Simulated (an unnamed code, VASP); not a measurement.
**One calculation of BaTiO3, two programs**

The input POSCAR:

```
BaTiO3
1.0
    2.8273666100      1.6323808700      2.3183934900
   -2.8273666100      1.6323808700      2.3183934900
    0.0000000000     -3.2647617400      2.3183934900
Ba Ti O
1 1 3
Direct
    0.0000000000      0.0000000000      0.0000000000
    0.4845000003      0.4845000003      0.4845000003
    0.5086000008      0.5086000008      0.0175000010
    0.0175000007      0.5086000000      0.5086000018
    0.5086000000      0.0175000007      0.5086000018
```

Contents of INCAR.step1:

```
PREC     = Accurate       # precision mode
ENCUT    = 520            # plane-wave cutoff, eV
ISMEAR   = 0              # smearing method
SIGMA    = 0.01           # smearing width, eV
LREAL    = F              # projectors in reciprocal space
LASPH    = T              # aspherical terms in the spheres
NELM     = 150            # most SCF steps
LMAXMIX  = 4              # l up to which the mixer works
LDAU     = T              # DFT+U
LDAUTYPE = 2            
LDAUL    = -1 2 -1        # shell
LDAUU    = 0 3 0          # U, eV
LDAUJ    = 0 0 0        
NBANDS   = 28             # bands
GGA      = PE             # functional
ALGO     = Normal         # electronic algorithm
EDIFF    = 1E-4           # SCF threshold, eV
LWAVE    = T              # write WAVECAR
LCHARG   = F              # write CHGCAR
```

Contents of INCAR.step2:

```
PREC     = Accurate       # precision mode
ENCUT    = 520            # plane-wave cutoff, eV
EDIFF    = 1E-6           # SCF threshold, eV
ISMEAR   = 0              # smearing method
SIGMA    = 0.01           # smearing width, eV
LREAL    = F              # projectors in reciprocal space
LASPH    = T              # aspherical terms in the spheres
NELM     = 150            # most SCF steps
ALGO     = Normal         # electronic algorithm
ISIF     = 2              # what is computed and relaxed
LWAVE    = F              # write WAVECAR
LCHARG   = F              # write CHGCAR
LMAXMIX  = 4              # l up to which the mixer works
LDAU     = T              # DFT+U
LDAUTYPE = 2            
LDAUL    = -1 2 -1        # shell
LDAUU    = 0 3 0          # U, eV
LDAUJ    = 0 0 0        
LDAUPRINT= 1            
METAGGA  = R2SCAN         # meta-GGA
LMIXTAU  = T            
NBANDS   = 28             # bands
ISTART   = 1
```

The input KPOINTS:

```
Automatic mesh
0
Gamma
  6 6 6
```

Input for the unnamed code:

```yaml
crystal:
  lattice:
    - [2.82736661, 1.63238087, 2.31839349]
    - [-2.82736661, 1.63238087, 2.31839349]
    - [0.0, -3.26476174, 2.31839349]
  atoms:
    - { symbol: Ba, position: [0.0, 0.0, 0.0] }
    - { symbol: Ti, position: [0.48450000032853213, 0.48450000032853213, 0.48450000032853213] }
    - { symbol: O, position: [0.5086000007953776, 0.5086000007953776, 0.017500000952816338] }
    - { symbol: O, position: [0.01750000074752136, 0.5085999999796691, 0.5086000018163812] }
    - { symbol: O, position: [0.5085999999796691, 0.01750000074752136, 0.5086000018163812] }
kpoints:
  mp_grid:
    grid: [6, 6, 6]
    shift: [0.0, 0.0, 0.0]
hamiltonian:
  xc: r2scan
  hubbard:
    - { species: Ti, l: d, u_eff: 3.0 }
scf:
  occupations:
    method: fixed
output:
  eigenvalues: true
```

Alike in both runs: task single point; functional r2SCAN; k mesh 6 × 6 × 6; no spin polarisation; Hubbard terms Ti d U = 3.0 eV.

|  | VASP | unnamed code |
| --- | --- | --- |
| version | VASP 6.6.1 | unnamed code |
| potentials or method | VASP PAW PBE potentials, release 64 (Ba_sv, Ti_sv, O), cutoff 520 eV | plane waves, PAW |
| occupations | gaussian, width 0.01 eV | fixed |
| valence electrons in the cell | 40 | 40 |

```tsv
	VASP	unnamed code	unnamed code less VASP
gap on the k mesh at the Fermi level (eV)	3.12	3.12	-0.002
```

VASP's potentials were made for PBE, not for r2SCAN. The programs project onto different local orbitals, so the same U acts differently, and such runs can settle in different states.

Spin-orbit coupling is off throughout.

Cost of the runs:

|  | unnamed code | VASP |
| --- | --- | --- |
| wall time | 13 s | not given |
| run on | 1 thread | 1 core |
| processor | Arm Neoverse V1 | Intel Xeon 6975P-C (Granite Rapids) |
| launch command | not recorded | `mpirun -np 1 vasp_std > vasp.out` |

Each time is that of a single run on a shared host, so it is rough. A time includes anything else that the run computed. The unnamed code was a development build. These times show the scale of the cost.
